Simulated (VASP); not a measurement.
Set up this calculation in VASP 6.6.1, as the native input.

```yaml
Task: single point
Functional: r2SCAN
Potentials_or_basis: VASP PAW PBE potentials, release 64 (B, As)
Cutoff: 460 eV
k_mesh: 12 × 12 × 1
Occupations: gaussian, width 0.01 eV
Spin: no spin polarisation
Dipole_correction: yes
Further_INCAR_settings: ALGO = Normal; EDIFF = 1e-06; NBANDS = 11
```

BAs, a slab with vacuum:

```
CELL_PARAMETERS angstrom
3.36571 0.00000 0.00000
-1.68285 2.91479 0.00000
0.00000 0.00000 24.60000
ATOMIC_POSITIONS crystal
B 0.33333 0.66667 0.33333
As 0.66667 0.33333 0.33334
```

One way to write it, as run:

POSCAR

```
BAs
1.0
    3.3657095502      0.0000000000      0.0000000000
   -1.6828547751      2.9147899722      0.0000000000
    0.0000000000      0.0000000000     24.6000000000
B As
1 1
Direct
    0.3333333333      0.6666666667      0.3333307645
    0.6666666667      0.3333333333      0.3333359022
```

INCAR.step1

```
ALGO     = Normal         # electronic algorithm
DIPOL    = 0.5 0.5 0.333
EDIFF    = 1E-5           # SCF threshold, eV
ENCUT    = 460            # plane-wave cutoff, eV
GGA      = PE             # functional
GGA_COMPAT= False        
IDIPOL   = 3            
ISMEAR   = 0              # smearing method
LASPH    = True           # aspherical terms in the spheres
LCHARG   = False          # write CHGCAR
LDIPOL   = True         
LREAL    = False          # projectors in reciprocal space
LWAVE    = True           # write WAVECAR
NBANDS   = 11             # bands
NELM     = 120            # most SCF steps
NELMDL   = -8           
PREC     = Accurate       # precision mode
SIGMA    = 0.01           # smearing width, eV
```

INCAR.step2

```
ALGO     = Normal         # electronic algorithm
DIPOL    = 0.5 0.5 0.333
EDIFF    = 1E-6           # SCF threshold, eV
ENCUT    = 460            # plane-wave cutoff, eV
GGA_COMPAT= False        
IDIPOL   = 3            
ISIF     = 2              # what is computed and relaxed
ISMEAR   = 0              # smearing method
ISTART   = 1            
LASPH    = True           # aspherical terms in the spheres
LCHARG   = False          # write CHGCAR
LDIPOL   = True         
LMIXTAU  = True         
LREAL    = False          # projectors in reciprocal space
LWAVE    = False          # write WAVECAR
METAGGA  = R2SCAN         # meta-GGA
NBANDS   = 11             # bands
NELM     = 120            # most SCF steps
PREC     = Accurate       # precision mode
SIGMA    = 0.01           # smearing width, eV
```

KPOINTS

```
k-points
0
Gamma
  12 12 1
```

Potentials or basis: VASP PAW PBE potentials, release 64 (B, As).

Command:

```bash
$ cat potpaw_PBE.64/B/POTCAR potpaw_PBE.64/As/POTCAR > POTCAR
$ cp INCAR.step1 INCAR
$ mpirun -np 1 vasp_std > vasp.out
$ cp INCAR.step2 INCAR
$ mpirun -np 1 vasp_std > vasp.out
```

It gave:

- Band gap on the k mesh: 0.98 eV

Run time: 3 min on 1 thread of Intel Xeon 8481C, on a shared host, peak memory 0.36 GiB.
